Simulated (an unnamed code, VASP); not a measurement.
Two plane-wave programs on SrOs2

```xyz
3
Lattice="4.1199 0.0000 0.0000 -2.0599 3.5679 0.0000 0.0000 0.0000 5.0569" Properties=species:S:1:pos:R:3 pbc="T T T"
Sr    0.0000    0.0000    0.0000
Os    0.0000    2.3786    2.4040
Os    2.0599    1.1893    2.6528
```

Change from the starting cell: the structure that the rattled cell fell into.

Alike in both runs: functional PBE; k mesh 12 × 12 × 10; occupations gaussian, width 0.1 eV; no spin polarisation.

The unnamed code relaxed the structure, and its values are those at the end. VASP's run is a single point on that final structure, the one shown.

|  | VASP | unnamed code |
| --- | --- | --- |
| version | VASP 6.6.1 | unnamed code |
| potentials or method | VASP PAW PBE potentials, release 64 (Sr_sv, Os) | scalar-relativistic, plane waves, PAW |
| plane-wave cutoff (eV) | 520 | 420 |
| valence electrons in the cell | 26 | 42 |

VASP gave:

```
gap on the k mesh at the Fermi level (eV) : none
pressure (GPa)                            : -0.5
rms of the force components (eV/Å)        : 0.016
```

Q: Estimate the unnamed code's values.

A: gap on the k mesh at the Fermi level (eV): none; pressure (GPa): 0.0; rms of the force components (eV/Å): 0.002.

A gap of «none» marks a metal or a gap that the smearing closes. VASP's potentials hold 26 valence electrons a cell and the unnamed code's 42, so a difference there can come from the potentials and not from the codes.

Spin-orbit coupling is off throughout.

Time and hardware:

|  | unnamed code | VASP |
| --- | --- | --- |
| wall time | 110 s | not given |
| run on | 1 thread | 1 core |
| processor | Arm Neoverse V1 | Intel Xeon Platinum 8259CL (Skylake/Cascade Lake) |
| launch command | `dft run input.yaml --threads 1 --pin off --max-ram 2048MiB --backend cpu --events-out ev --progress --plain --runs-dir out` | `mpirun -np 1 vasp_std > vasp.out` |

Each run was timed once on a host shared with other jobs, which can slow it. The unnamed code's time covers its whole relaxation, of 7 steps. The unnamed code was a development build.
